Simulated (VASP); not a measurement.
A run of VASP 6.6.1:

The input INCAR:

```
SYSTEM = GaMo
PREC = Accurate
ENCUT = 520
EDIFF = 1E-6
ISMEAR = 0
SIGMA = 0.2
LREAL = .False.
LASPH = .True.
NELM = 60
ALGO = Normal
ISIF = 2
LWAVE = .False.
LCHARG = .False.
GGA = PE
NBANDS = 35
```

KPOINTS

```
Automatic mesh
0
Gamma
  4 6 4
  0 0 0
```

The input POSCAR:

```
GaMo
1.0
    4.6050363730      0.0000000000      0.0000000000
    0.0000000000      2.7376252905      0.0000000000
    0.0000000000      0.0000000000      4.8630937556
Ga Mo
2 2
Direct
    0.7500000000      0.0000000000      0.6638770093
    0.2500000000      0.0000000000      0.3361229907
    0.7500000000      0.5000000000      0.1574136978
    0.2500000000      0.5000000000      0.8425863022
```

Potentials or basis: VASP PAW PBE potentials, release 64 (Ga_d, Mo_sv).

Run with:

```bash
$ cat potpaw_PBE.64/Ga_d/POTCAR potpaw_PBE.64/Mo_sv/POTCAR > POTCAR
$ mpirun -np 1 vasp_std > vasp.out
```

Hardware: 1 thread of Intel Xeon 8481C (shared host).

Q: Estimate the wall time of this run.

A: It took 20 s on 1 thread of Intel Xeon 8481C, with other jobs on the host, peak memory 0.21 GiB. Counts: scf iterations 13, k points 36.
